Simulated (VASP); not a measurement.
# Ti16Si in VASP: a series of runs, part 2 of 2

VASP 6.6.1.

## Step 3: Single point, PBE

INCAR reads:

```
SYSTEM = Ti16Si
PREC = Accurate
ENCUT = 520
EDIFF = 1E-7
ISMEAR = 0
SIGMA = 0.1
LREAL = Auto
LASPH = .TRUE.
NELM = 100
ALGO = Normal
ISIF = 2
LWAVE = .FALSE.
LCHARG = .FALSE.
LDIPOL = .TRUE.
IDIPOL = 3
DIPOL = 0.5 0.5 0.327
GGA = PE
NBANDS = 112
```

KPOINTS reads:

```
Automatic mesh
0
G
  4 4 1
  0 0 0
```

POSCAR reads:

```
Ti16Si
1.0
    6.5106718524      0.0000000000      0.0000000000
    0.0000000000      6.5106718524      0.0000000000
    0.0000000000      0.0000000000     20.1793683656
Ti Si
16 1
Direct
    0.2500000000      0.2500000000      0.1982222599
    0.2500000000      0.7500000000      0.1982222599
    0.7500000000      0.2500000000      0.1982222599
    0.7500000000      0.7500000000      0.1982222599
    0.0000000000      0.0000000000      0.2788822654
    0.0000000000      0.5000000000      0.2788822654
    0.5000000000      0.0000000000      0.2788822654
    0.5000000000      0.5000000000      0.2788822654
    0.2500000000      0.2500000000      0.3551865505
    0.2500000000      0.7500000000      0.3551865505
    0.7500000000      0.2500000000      0.3551865505
    0.7500000000      0.7500000000      0.3551865505
    0.0000000000      0.0000000000      0.4301110029
    0.0000000000      0.5000000000      0.4301110029
    0.5000000000      0.0000000000      0.4301110029
    0.5000000000      0.5000000000      0.4301110029
    0.0625000000      0.2500000000      0.5165228742
```

Potentials or basis: VASP PAW PBE potentials, release 64 (Ti_sv, Si).

The run is started by

```console
$ cat potpaw_PBE.64/Ti_sv/POTCAR potpaw_PBE.64/Si/POTCAR > POTCAR
$ mpirun -np 1 vasp_std > vasp.out
```

OUTCAR:

```text
SYSTEM = Ti16Si
   PREC = Accurate
   ENCUT = 520
   EDIFF = 1E-7
   ISMEAR = 0
   LREAL = Auto
   LASPH = .TRUE.
   NELM = 100
   ISIF = 2
   GGA = PE

 ion  position               nearest neighbor table
   1  0.250  0.250  0.198-   5 2.82   6 2.82   7 2.82   8 2.82
   2  0.250  0.750  0.198-   5 2.82   6 2.82   7 2.82   8 2.82
   3  0.750  0.250  0.198-   5 2.82   6 2.82   7 2.82   8 2.82
   4  0.750  0.750  0.198-   5 2.82   6 2.82   7 2.82   8 2.82
   5  0.000  0.000  0.279-   9 2.77  10 2.77  11 2.77  12 2.77   1 2.82   2 2.82   3 2.82   4 2.82
[... 11 lines left out ...]
  11  0.750  0.250  0.355-  13 2.75  14 2.75  15 2.75  16 2.75   5 2.77   6 2.77   7 2.77   8 2.77

  12  0.750  0.750  0.355-  13 2.75  14 2.75  15 2.75  16 2.75   5 2.77   6 2.77   7 2.77   8 2.77

  13  0.000  0.000  0.430-  17 2.42  10 2.75  11 2.75  12 2.75   9 2.75
  14  0.000  0.500  0.430-  17 2.42  10 2.75  11 2.75  12 2.75   9 2.75
  15  0.500  0.000  0.430-   9 2.75  10 2.75  11 2.75  12 2.75
  16  0.500  0.500  0.430-   9 2.75  10 2.75  11 2.75  12 2.75
  17  0.062  0.250  0.517-  13 2.42  14 2.42

  LATTYP: Found a simple tetragonal cell.
 ALAT       =     6.5106718524
 C/A-ratio  =     3.0994294941

  Lattice vectors:

 A1 = (   6.5106718524,   0.0000000000,   0.0000000000)
 A2 = (   0.0000000000,   6.5106718524,   0.0000000000)
 A3 = (   0.0000000000,   0.0000000000,  20.1793683656)

Analysis of symmetry for initial positions (statically):
=====================================================================
 Subroutine PRICEL returns:
 Original cell was already a primitive cell.

 Routine SETGRP: Setting up the symmetry group for a
 simple tetragonal supercell.

 Subroutine GETGRP returns: Found  2 space group operations
 (whereof  1 operations were pure point group operations)
 out of a pool of 16 trial point group operations.

The static configuration has the point symmetry C_1 .
 The point group associated with its full space group is C_1h.

Analysis of symmetry for dynamics (positions and initial velocities):
[... 159 lines left out ...]
  energy-cutoff  :      520.00
  volume of cell :      855.38
 maximum number of plane-waves:     23060
   NGX = 25   NGY = 25   NGZ = 75

 dipolmoment           0.000000      0.000000     -0.149611 electrons x Angstroem

 number of electron     196.0000093 magnetization

 dipolmoment           0.000000      0.000000      0.292436 electrons x Angstroem

 Free energy of the ion-electron system (eV)
  ---------------------------------------------------
  ext. energy  EPLUGINS =         0.00000000
  ---------------------------------------------------
  free energy    TOTEN  =      -120.34460192 eV

  energy without entropy =     -120.18676915  energy(sigma->0) =     -120.26568554

 E-fermi :   0.4027     XC(G=0):  -4.9985

 val. band max:        0.3955498207   @ k =   0.5000   0.2500   0.0000
 cond. band min:       0.4080470370   @ k =   0.2500   0.0000   0.0000
 fundamental gap:      0.0124972163
 Fermi energy:         0.4026819340

 k-point     1 :       0.0000    0.0000    0.0000
  band No.  band energies     occupation
      1     -56.6797      2.00000
      2     -56.6670      2.00000
      3     -56.6622      2.00000
      4     -56.6536      2.00000
      5     -56.5833      2.00000
      6     -56.5696      2.00000
[... 1006 lines left out ...]
    109       1.0615      0.00000
    110       1.0703      0.00000
 [bands above 110 left out]

------------------------ aborting loop because EDIFF is reached ----------------------------------------

 vacuum level on the upper side and lower side of the slab       (xc-potential included)         0.494        -0.689

  FORCE on cell =-STRESS in cart. coord.  units (eV):
  Direction    XX          YY          ZZ          XY          YZ          ZX
  --------------------------------------------------------------------------------------
  -------------------------------------------------------------------------------------
  Total      -12.0899856     -8.1224295     -3.4409105      0.0000000      0.0000000      1.3321672
  in kB      -22.6452533    -15.2137878     -6.4450275      0.0000000      0.0000000      2.4952274
  external PRESSURE =     -14.7680228 kB  Pullay stress =       0.0000000 kB

 VOLUME and BASIS-vectors are now :
 -----------------------------------------------------------------------------
  energy-cutoff  :      520.00
  volume of cell :      855.38
      direct lattice vectors                 reciprocal lattice vectors
     6.510671852  0.000000000  0.000000000     0.153593980  0.000000000  0.000000000
     0.000000000  6.510671852  0.000000000     0.000000000  0.153593980  0.000000000
     0.000000000  0.000000000 20.179368366     0.000000000  0.000000000  0.049555565

 POSITION                                       TOTAL-FORCE (eV/Angst)
 -----------------------------------------------------------------------------------
      1.62767      1.62767      4.00000        -0.028862      0.000000      0.528173
      1.62767      4.88300      4.00000        -0.019723      0.000000      0.517067
      4.88300      1.62767      4.00000        -0.037318      0.000000      0.533616
      4.88300      4.88300      4.00000        -0.013046      0.000000      0.535921
      0.00000      0.00000      5.62767         0.047991      0.046013     -0.588603
      0.00000      3.25534      5.62767         0.047991     -0.046013     -0.588603
[... 9 lines left out ...]
      3.25534      3.25534      8.67937        -0.156811      0.289784      0.240092
      0.40692      1.62767     10.42311         0.591340      0.000000     -0.002385
 -----------------------------------------------------------------------------------
    total drift:                                0.000819      0.000000      0.140105

  FREE ENERGIE OF THE ION-ELECTRON SYSTEM (eV)
  ---------------------------------------------------
  free  energy   TOTEN  =      -120.3446019215 eV

  energy  without entropy=     -120.1867691507  energy(sigma->0) =     -120.26568554

 vacuum level on the upper side and lower side of the slab         4.769         3.532
```

OSZICAR:

```text
N       E                     dE             d eps       ncg     rms          rms(c)
DAV:   1     0.248753787718E+04    0.24875E+04   -0.10513E+05  2368   0.173E+03
DAV:   2     0.233211423269E+03   -0.22543E+04   -0.22225E+04  2032   0.563E+02
DAV:   3    -0.724342189085E+02   -0.30565E+03   -0.29767E+03  3096   0.179E+02
[... 34 lines left out ...]
DAV:  38    -0.120344598571E+03   -0.10926E-04   -0.80503E-07  1752   0.294E-03    0.178E-03
DAV:  39    -0.120344600818E+03   -0.22472E-05   -0.25504E-07  1656   0.140E-03    0.180E-03
DAV:  40    -0.120344601700E+03   -0.88229E-06   -0.22925E-07  1568   0.233E-03    0.706E-04
DAV:  41    -0.120344601824E+03   -0.12411E-06   -0.40349E-08  1312   0.786E-04    0.451E-04
DAV:  42    -0.120344601922E+03   -0.97330E-07   -0.24709E-08  1264   0.652E-04
   1 F= -.12034460E+03 E0= -.12026569E+03  d E =-.157833E+00
```

It took 34 min on 1 thread of AMD EPYC 9R45 (Zen 5), shared host; peak memory 0.98 GiB.

Results:

```yaml
Free_energy: -120.3446 eV
Largest_force: 0.870 eV/Å
Band_gap_on_the_k_mesh: zero (bands 98 and 99 overlap by 0.23 eV)
```

Forces in eV/Å, atoms in the order of the input:
```
Ti  -0.029  0.000  0.528
Ti  -0.020  0.000  0.517
Ti  -0.037  0.000  0.534
Ti  -0.013  0.000  0.536
Ti   0.048  0.046 -0.589
Ti   0.048 -0.046 -0.589
Ti   0.010  0.028 -0.498
Ti   0.010 -0.028 -0.498
Ti  -0.027  0.000  0.111
Ti   0.477  0.000 -0.247
Ti  -0.144  0.000 -0.084
Ti  -0.434  0.000 -0.146
Ti  -0.083 -0.866 -0.027
Ti  -0.083  0.866 -0.027
Ti  -0.157 -0.290  0.240
Ti  -0.157  0.290  0.240
Si   0.591  0.000 -0.002
```

Levels at points of the mesh, in eV from the Fermi level:
| k point | band 95 | band 96 | band 97 | band 98 | band 99 | band 100 | band 101 | band 102 |
| --- | --- | --- | --- | --- | --- | --- | --- | --- |
| (0.00, 0.00, 0.00) | -0.18 | -0.16 | -0.15 | -0.04 | 0.14 | 0.19 | 0.20 | 0.38 |
| (0.50, 0.00, 0.00) | -0.18 | 0.02 | 0.08 | 0.13 | 0.13 | 0.16 | 0.16 | 0.26 |
| (0.00, 0.50, 0.00) | -0.12 | 0.03 | 0.06 | 0.08 | 0.13 | 0.18 | 0.19 | 0.24 |
| (0.50, 0.50, 0.00) | -0.22 | -0.18 | -0.14 | -0.11 | -0.10 | -0.05 | -0.04 | -0.03 |
